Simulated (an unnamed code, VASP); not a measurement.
## Two plane-wave programs on MoRu5

```
CELL_PARAMETERS angstrom
2.73834 0.00000 0.00000
-1.36917 2.37147 0.00000
0.00000 0.00000 13.03453
ATOMIC_POSITIONS crystal
Mo 0.00000 0.00000 0.50000
Ru 0.33333 0.66667 0.00000
Ru 0.33333 0.66667 0.32874
Ru 0.33333 0.66667 0.67126
Ru 0.00000 0.00000 0.83674
Ru 0.00000 0.00000 0.16326
```

Alike in both runs: task single point; functional PBE; k mesh 18 × 18 × 4; occupations gaussian, width 0.1 eV; no spin polarisation.

|  | VASP | unnamed code |
| --- | --- | --- |
| version | VASP 6.6.1 | unnamed code |
| potentials or method | VASP PAW PBE potentials, release 64 (Mo_sv, Ru_pv) | scalar-relativistic, plane waves, PAW |
| plane-wave cutoff (eV) | 520 | 420 |
| valence electrons in the cell | 84 | 94 |

The unnamed code gave:

```
gap on the k mesh at the Fermi level (eV) : none
pressure (GPa)                            : 0.0
rms of the force components (eV/Å)        : 0.001
```

Q: What did VASP give for the same quantities?

A: gap on the k mesh at the Fermi level (eV): none; pressure (GPa): 0.1; rms of the force components (eV/Å): 0.006.

Atom by atom the forces differ by 0.004 eV/Å (rms over components). A gap of «none» marks a metal or a gap that the smearing closes. With one functional, cell and mesh, what is left measures potentials, basis and numerics. VASP's potentials hold 84 valence electrons a cell and the unnamed code's 94, so a difference there can come from the potentials and not from the codes.

Time and hardware:

- unnamed code: 23 s of wall time on 4 threads of an AMD EPYC 9R45 (Zen 5), started by `dft run input.yaml --threads 4 --pin off --max-ram 8192MiB --backend cpu --events-out ev --progress --plain --runs-dir out`.

Each time is that of a single run on a host shared with other jobs, which can slow it. A time includes anything else that the run computed. The unnamed code was a development build. These times show the scale of the cost.
